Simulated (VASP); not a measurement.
# HfCdB (P1) in VASP: single point with PBE

Aim: the single point of HfCdB with PBE.

Everything below comes from runs of VASP 6.6.1. Logs are shortened: lines on timing, memory, paths and dates and some standing lists are left out, and cuts for length are marked.

## Step 1: The cell of the first run

The typed cell holds 9 atoms: a = 6.946 Å, b = 6.946 Å, c = 3.721 Å, α = 90.00°, β = 90.00°, γ = 60.00°.

## Step 2: Single point, PBE

File INCAR:

```
SYSTEM = HfCdB
PREC     = Accurate       ! precision mode
ENCUT    = 520            ! plane-wave cutoff, eV
EDIFF    = 1E-6           ! SCF threshold, eV
ISMEAR   = 1              ! smearing method
SIGMA    = 0.15           ! smearing width, eV
LREAL    = .FALSE.        ! projectors in reciprocal space
LASPH    = .TRUE.         ! aspherical terms in the spheres
NELM     = 60             ! most SCF steps
ALGO     = Normal         ! electronic algorithm
ISIF     = 2              ! what is computed and relaxed
LWAVE    = .FALSE.        ! write WAVECAR
LCHARG   = .FALSE.        ! write CHGCAR
GGA      = PE             ! functional
NBANDS   = 48             ! bands
```

File KPOINTS:

```
Automatic mesh
0
G
  3 3 4
  0 0 0
```

File POSCAR:

```
HfCdB
1.0
    3.4731734600      6.0157128900      0.0000000000
   -3.4731750000      6.0157137800      0.0000000000
    0.0000000000      0.0000000000      3.7208870000
B Hf Cd
3 3 3
Direct
   -0.0022992911     -0.0011202536      0.5100579512
    0.3452365029      0.3265091046      0.5116352633
    0.6452541878      0.6561128420      0.4923799083
    0.5963469569      0.4031090928      0.0040267280
    0.4088359004     -0.0059406742     -0.0033411388
   -0.0010693480      0.6005064441      0.0057604544
    0.2679137441      0.7291978969      0.5023710744
    0.7258497713     -0.0005596718      0.4882507854
   -0.0024770970      0.2743485752      0.5000810291
```

Potentials or basis: VASP PAW PBE potentials, release 64 (B, Hf_pv, Cd).

On the command line:

```bash
cat potpaw_PBE.64/B/POTCAR potpaw_PBE.64/Hf_pv/POTCAR potpaw_PBE.64/Cd/POTCAR > POTCAR
mpirun -np 1 vasp_std > vasp.out
```

OUTCAR:

```text
SYSTEM = HfCdB
   PREC = Accurate
   ENCUT = 520
   EDIFF = 1E-6
   ISMEAR = 1
   LREAL = .FALSE.
   LASPH = .TRUE.
   NELM = 60
   ISIF = 2
   GGA = PE

 ion  position               nearest neighbor table
   1  0.998  0.999  0.510-   7 1.88   8 1.89   9 1.91
   2  0.345  0.327  0.512-   8 2.48   7 2.57   9 2.62   4 2.76   5 2.79   4 2.80   5 2.86   6 2.87
                             6 2.89
   3  0.645  0.656  0.492-   7 2.41   9 2.56   4 2.67   8 2.71   4 2.72   5 2.78   5 2.81   6 2.92
                             6 2.98
   4  0.596  0.403  0.004-   3 2.67   3 2.72   2 2.76   2 2.80   7 2.93   7 2.94   8 3.07   9 3.08
                             9 3.10   8 3.14   5 3.63   6 3.66   5 3.67   6 3.68
   5  0.409  0.994  0.997-   3 2.78   2 2.79   3 2.81   2 2.86   8 2.88   8 2.92   7 3.09   7 3.11
                             9 3.13   9 3.15   6 3.62   4 3.63   4 3.67   6 3.72
   6  0.999  0.601  0.006-   2 2.87   2 2.89   3 2.92   9 2.92   9 2.95   3 2.98   8 3.04   7 3.06
                             7 3.08   8 3.12   5 3.62   4 3.66   4 3.68   5 3.72
   7  0.268  0.729  0.502-   1 1.88   3 2.41   2 2.57   4 2.93   4 2.94   6 3.06   6 3.08   5 3.09
                             5 3.11   8 3.26   9 3.28
   8  0.726  0.999  0.488-   1 1.89   2 2.48   3 2.71   5 2.88   5 2.92   6 3.04   4 3.07   6 3.12
                             4 3.14   7 3.26   9 3.29
   9  0.998  0.274  0.500-   1 1.91   3 2.56   2 2.62   6 2.92   6 2.95   4 3.08   4 3.10   5 3.13
                             5 3.15   7 3.28   8 3.29

  LATTYP: Found a hexagonal cell.
 ALAT       =     6.9463484554
 C/A-ratio  =     0.5356608618

  Lattice vectors:

 A1 = (   3.4731750000,  -6.0157137800,   0.0000000000)
 A2 = (   3.4731734600,   6.0157128900,   0.0000000000)
 A3 = (   0.0000000000,   0.0000000000,   3.7208870000)

Analysis of symmetry for initial positions (statically):
=====================================================================
 Subroutine PRICEL returns:
 Original cell was already a primitive cell.

 Routine SETGRP: Setting up the symmetry group for a
 hexagonal supercell.

 Subroutine GETGRP returns: Found  1 space group operations
 (whereof  1 operations were pure point group operations)
 out of a pool of 24 trial point group operations.

The static configuration has the point symmetry C_1 .

Analysis of symmetry for dynamics (positions and initial velocities):
=====================================================================
 Subroutine PRICEL returns:
 Original cell was already a primitive cell.

 Routine SETGRP: Setting up the symmetry group for a
 hexagonal supercell.

 Subroutine GETGRP returns: Found  1 space group operations
 (whereof  1 operations were pure point group operations)
 out of a pool of 24 trial point group operations.

The dynamic configuration has the point symmetry C_1 .

 Subroutine INISYM returns: Found  1 space group operations
 (whereof  1 operations are pure point group operations),
 and found     1 'primitive' translations

----------------------------------------------------------------------------------------

                                     Primitive cell

  volume of cell :     155.4856

  direct lattice vectors                    reciprocal lattice vectors
     3.473173460  6.015712890  0.000000000     0.143960540  0.083115681  0.000000000
    -3.473175000  6.015713780  0.000000000    -0.143960519  0.083115644  0.000000000
     0.000000000  0.000000000  3.720887000     0.000000000  0.000000000  0.268753123

  length of vectors
     6.946346915  6.946348455  3.720887000     0.166231325  0.166231288  0.268753123

  position of ions in fractional coordinates (direct lattice)
     0.997700709  0.998879746  0.510057951
     0.345236503  0.326509105  0.511635263
     0.645254188  0.656112842  0.492379908
     0.596346957  0.403109093  0.004026728
     0.408835900  0.994059326  0.996658861
     0.998930652  0.600506444  0.005760454
     0.267913744  0.729197897  0.502371074
     0.725849771  0.999440328  0.488250785
     0.997522903  0.274348575  0.500081029

  ion indices of the primitive-cell ions
   primitive index   ion index
                 1           1
                 2           2
                 3           3
                 4           4
                 5           5
                 6           6
                 7           7
                 8           8
                 9           9

----------------------------------------------------------------------------------------

 KPOINTS: Automatic mesh

Automatic generation of k-mesh.
 Grid dimensions read from file:
 generate k-points for:    3    3    4

 Generating k-lattice:

  Cartesian coordinates                     Fractional coordinates (reciprocal lattice)
     0.047986847  0.027705227  0.000000000     0.333333333  0.000000000  0.000000000
    -0.047986840  0.027705215  0.000000000     0.000000000  0.333333333  0.000000000
     0.000000000  0.000000000  0.067188281     0.000000000  0.000000000  0.250000000

  Length of vectors
     0.055410442  0.055410429  0.067188281

  Shift w.r.t. Gamma in fractional coordinates (k-lattice)
     0.000000000  0.000000000  0.000000000

 Subroutine IBZKPT returns following result:
 ===========================================

 Found     19 irreducible k-points:

 Following reciprocal coordinates:
            Coordinates               Weight
  0.000000  0.000000  0.000000      1.000000
  0.333333  0.000000  0.000000      2.000000
  0.333333  0.333333  0.000000      2.000000
  0.000000  0.333333  0.000000      2.000000
 -0.333333  0.333333  0.000000      2.000000
  0.000000  0.000000  0.250000      2.000000
[... 11 lines left out ...]
  0.000000  0.333333  0.500000      2.000000
 -0.333333  0.333333  0.500000      2.000000
   k-points           NKPTS =     19   k-points in BZ     NKDIM =     19   number of bands    NBANDS=     48
   number of dos      NEDOS =    301   number of ions     NIONS =      9
   total plane-waves  NPLWV =  81648
   dimension x,y,z NGX =    54 NGY =   54 NGZ =   28
   dimension x,y,z NGXF=   108 NGYF=  108 NGZF=   56
   ions per type =               3   3   3
   NGX,Y,Z   is equivalent  to a cutoff of  12.92, 12.92, 12.51 a.u.
   NGXF,Y,Z  is equivalent  to a cutoff of  25.85, 25.85, 25.02 a.u.
 SYSTEM =  HfCdB
   PREC   = accura    normal or accurate (medium, high low for compatibility)
   ISTART =      0    job   : 0-new  1-cont  2-samecut
   ICHARG =      2    charge: 1-file 2-atom 10-const
   ISPIN  =      1    spin polarized calculation?
   LNONCOLLINEAR =      F non collinear calculations
   LSORBIT =      F    spin-orbit coupling
   LASPH  =      T    aspherical Exc in radial PAW
   ENCUT  =  520.0 eV  38.22 Ry    6.18 a.u.  12.92 12.92  6.92*2*pi/ulx,y,z
   NELM   =     60;   NELMIN=  2; NELMDL= -5     # of ELM steps
   EDIFF  = 0.1E-05   stopping-criterion for ELM
   LREAL  =      F    real-space projection
   EDIFFG = 0.1E-04   stopping-criterion for IOM
   NSW    =      0    number of steps for IOM
   IBRION =     -1    ionic relax: 0-MD 1-quasi-New 2-CG
   NFREE  =      0    steps in history (QN), initial steepest desc. (CG)
   ISIF   =      2    stress and relaxation
   ISYM   =      2    0-nonsym 1-usesym 2-fastsym
   POTIM  = 0.5000    time-step for ionic-motion
   TEBEG  =    0.0;   TEEND  =   0.0 temperature during run
   PSTRESS=    0.0 pullay stress
   NELECT =      75.0000    total number of electrons
   NUPDOWN=      -1.0000    fix difference up-down
   EMIN   =  10.00;   EMAX   =-10.00  energy-range for DOS
   EFERMI =   0.00;   METHOD = LEGACY
   ISMEAR =     1;   SIGMA  =   0.15  broadening in eV -4-tet -1-fermi 0-gaus
   EFERMI_NEDOS =   21; number of points for ismear=-14 and -15
   IALGO  =     38    algorithm
   IMIX   =      4    mixing-type and parameters
     AMIX     =   0.40;   BMIX     =  1.00
     AMIX_MAG =   1.60;   BMIX_MAG =  1.00
  volume/ion in A,a.u.               =      17.28       116.59
  Fermi-wavevector in a.u.,A,eV,Ry     =   1.283902  2.426223 22.427901  1.648404
  Thomas-Fermi vector in A             =   2.416127
   LORBIT       =      0    0 simple, 1 ext, 2 COOP (PROOUT), +10 PAW based schemes
   GGA     = PE    functional components
   LHFCALC =     F    Hartree Fock is set to
   AEXX    =    0.0000 exact exchange contribution
   IVDW    =     0    specifies the selected vdW correction
   LEPSILON=     F    determine dielectric tensor
   LRPA    =     F    only Hartree local field effects (RPA)
 non-spin polarized calculation
 Methfessel and Paxton  Order N= 1 SIGMA  =   0.15
  energy-cutoff  :      520.00
  volume of cell :      155.49
 maximum number of plane-waves:      4227
 NGX is ok and might be reduce to    54
   NGX = 25   NGY = 25   NGZ = 13

 number of electron      75.0000001 magnetization

 Free energy of the ion-electron system (eV)
  ---------------------------------------------------
  ext. energy  EPLUGINS =         0.00000000
  ---------------------------------------------------
  free energy    TOTEN  =       -46.02730064 eV

  energy without entropy =      -46.02915504  energy(sigma->0) =      -46.02791877

 E-fermi :   4.2401     XC(G=0): -11.2527

 val. band max:        4.1729094847   @ k =   0.3333   0.0000   0.0000
 cond. band min:       4.2444795642   @ k =  -0.3333   0.0000   0.2500
 fundamental gap:      0.0715700795
 Fermi energy:         4.2401166220

 k-point     1 :       0.0000    0.0000    0.0000
  band No.  band energies     occupation
      1     -27.3964      2.00000
      2     -27.3228      2.00000
      3     -27.2317      2.00000
      4     -27.2181      2.00000
      5     -27.2102      2.00000
      6     -27.1089      2.00000
[... 40 lines left out ...]
     47       6.9621     -0.00000
     48       7.8266      0.00000
[... 916 lines left out ...]
     47       7.6820      0.00000
     48       7.8832      0.00000

------------------------ aborting loop because EDIFF is reached ----------------------------------------

  FORCE on cell =-STRESS in cart. coord.  units (eV):
  Direction    XX          YY          ZZ          XY          YZ          ZX
  --------------------------------------------------------------------------------------
  -------------------------------------------------------------------------------------
  Total        2.2787292      1.0038573     -7.9127992      1.3542594      0.4617132      0.3264068
  in kB       23.4808121     10.3440922    -81.5362155     13.9547565      4.7576527      3.3634086
  external PRESSURE =     -15.9037704 kB  Pullay stress =       0.0000000 kB

 VOLUME and BASIS-vectors are now :
 -----------------------------------------------------------------------------
  energy-cutoff  :      520.00
  volume of cell :      155.49
      direct lattice vectors                 reciprocal lattice vectors
     3.473173460  6.015712890  0.000000000     0.143960540  0.083115681  0.000000000
    -3.473175000  6.015713780  0.000000000    -0.143960519  0.083115644  0.000000000
     0.000000000  0.000000000  3.720887000     0.000000000  0.000000000  0.268753123

 POSITION                                       TOTAL-FORCE (eV/Angst)
 -----------------------------------------------------------------------------------
     -0.00410     12.01086      1.89787        -0.501349      0.378434      0.330785
      0.06504      4.04103      1.90374        -0.300635     -0.191038     -0.061177
     -0.03771      7.82865      1.83209         0.165910      0.661361      0.055589
      0.67115      6.01244      0.01498         0.143455     -0.035090     -0.121239
     -2.03258      8.43942      3.70846        -0.341054     -0.469661     -0.056210
      1.38380      9.62175      0.02143         0.120981      0.038148     -0.145976
     -1.60212      5.99834      1.86927         5.151386     -0.092310     -0.049209
     -0.95023     10.37885      1.81673        -2.396704     -4.221428      0.062644
      2.51171      7.65121      1.86075        -2.041990      3.931584     -0.015207
 -----------------------------------------------------------------------------------
    total drift:                               -0.000311      0.000143     -0.000279

  FREE ENERGIE OF THE ION-ELECTRON SYSTEM (eV)
  ---------------------------------------------------
  free  energy   TOTEN  =       -46.0273006440 eV

  energy  without entropy=      -46.0291550358  energy(sigma->0) =      -46.02791877
```

Run time: 2.6 min. Hardware: 1 thread of Intel Xeon Platinum 8259CL at 2.50GHz (Skylake/Cascade Lake), shared host; peak memory 0.34 GiB.

What came out:

```yaml
Free_energy: -46.0273 eV
Pressure: -1.6 GPa
Largest_force: 5.152 eV/Å
```

Forces on the atoms (eV/Å):
```
B   -0.501  0.378  0.331
B   -0.301 -0.191 -0.061
B    0.166  0.661  0.056
Hf   0.143 -0.035 -0.121
Hf  -0.341 -0.470 -0.056
Hf   0.121  0.038 -0.146
Cd   5.151 -0.092 -0.049
Cd  -2.397 -4.221  0.063
Cd  -2.042  3.932 -0.015
```

Caveat: the k points lie up to 0.42 Å⁻¹ apart; spin-orbit coupling is left out, which moves the levels of the heavy elements; forces of over 1 eV/Å act on the atoms, so gaps and moduli don't describe the material at rest.
